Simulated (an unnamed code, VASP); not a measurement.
# Two plane-wave programs on Na

```
Na
1.0
     3.67283    0.00000    0.00000
    -1.83641    3.18076    0.00000
     0.00000    0.00000    6.15400
Na
2
Cartesian
  0.0000 2.1205 1.5385
  1.8364 1.0603 4.6155
```

Change from the starting cell: strain -0.025 along x and y, +0.000 along z, atoms carried along.

Alike in both runs: task single point; functional r2SCAN; k mesh 12 × 12 × 8; occupations gaussian, width 0.15 eV; no spin polarisation.

|  | VASP | unnamed code |
| --- | --- | --- |
| version | VASP 6.6.1 | unnamed code |
| potentials or method | VASP PAW PBE potentials, release 64 (Na_pv) | scalar-relativistic, plane waves, PAW |
| plane-wave cutoff (eV) | 520 | 500 |
| valence electrons in the cell | 14 | 18 |

```tsv
	VASP	unnamed code	unnamed code less VASP
gap on the k mesh at the Fermi level (eV)	none	none	-
pressure (GPa)	0.4	0.4	+0.03
traceless stress, the component that is largest in VASP (GPa)	-0.27	-0.33	-0.058
```

VASP's potentials were made for PBE, not for r2SCAN. A gap of «none» marks a metal or a gap that the smearing closes. The functional is the same, so the differences come from potentials, cutoffs and numerics. VASP's potentials hold 14 valence electrons a cell and the unnamed code's 18, so a difference there can come from the potentials and not from the codes.

Cost of the runs:

- unnamed code: 11 s of wall time on 1 thread of an Arm Neoverse V1, started by `dft run input.yaml --threads 1 --pin off --max-ram 2560MiB --backend cpu --events-out ev --progress --plain --runs-dir out`.

Each time is that of a single run on a shared host, so it is rough. A time includes anything else that the run computed. The unnamed code was a development build. These times show the scale of the cost.
